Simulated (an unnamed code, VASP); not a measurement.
## Two plane-wave programs on Se

```
CELL_PARAMETERS angstrom
4.36620 0.00000 0.00000
-2.18310 3.78124 0.00000
0.00000 0.00000 4.95360
ATOMIC_POSITIONS crystal
Se 0.77460 0.77460 0.00000
Se 0.00000 0.22540 0.66667
Se 0.22540 0.00000 0.33333
```

Alike in both runs: task relaxation of cell and atoms; functional PBEsol; dispersion D4; k mesh 7 × 7 × 6; occupations fermi-dirac, width 0.05 eV; no spin polarisation.

|  | VASP | unnamed code |
| --- | --- | --- |
| version | VASP 6.6.1 | unnamed code |
| potentials or method | VASP PAW PBE potentials, release 64 (Se) | unnamed-code PAW |
| plane-wave cutoff (eV) | 600 | 420 |
| valence electrons in the cell | 18 | 48 |

VASP gave:

```
relaxed volume (Å³/atom)                                     : 22.84
relaxed cell length with the largest relative difference (Å) : 3.922
```

**Question.** Which values does the unnamed code return?

**Answer.** Relaxed volume (Å³/atom): 22.87; relaxed cell length with the largest relative difference (Å): 3.926.

VASP's potentials were made for PBE, not for PBEsol. VASP's potentials hold 18 valence electrons a cell and the unnamed code's 48, so a difference there can come from the potentials and not from the codes.

Noted on VASP's run: the volume moved by over 15 %. Noted on the unnamed code's run: the volume moved by over 15 %; odd divisions of the mesh miss points on the zone boundary, where band edges often lie, so the gap on the mesh can be too wide; the plane-wave basis is chosen anew once the cell has moved, so the energies of steps on either side of that aren't comparable.

Time and hardware:

- unnamed code: 32 s of wall time on 2 threads of an Arm Neoverse V1, started by `dft run input.yaml --threads 2 --pin off --max-ram 5120MiB --backend cpu --events-out ev --progress --plain --runs-dir out`.

Each time is that of a single run on a host shared with other jobs, which can slow it. The unnamed code's time covers its whole relaxation, of 8 steps. The unnamed code was a development build. These times show the scale of the cost.
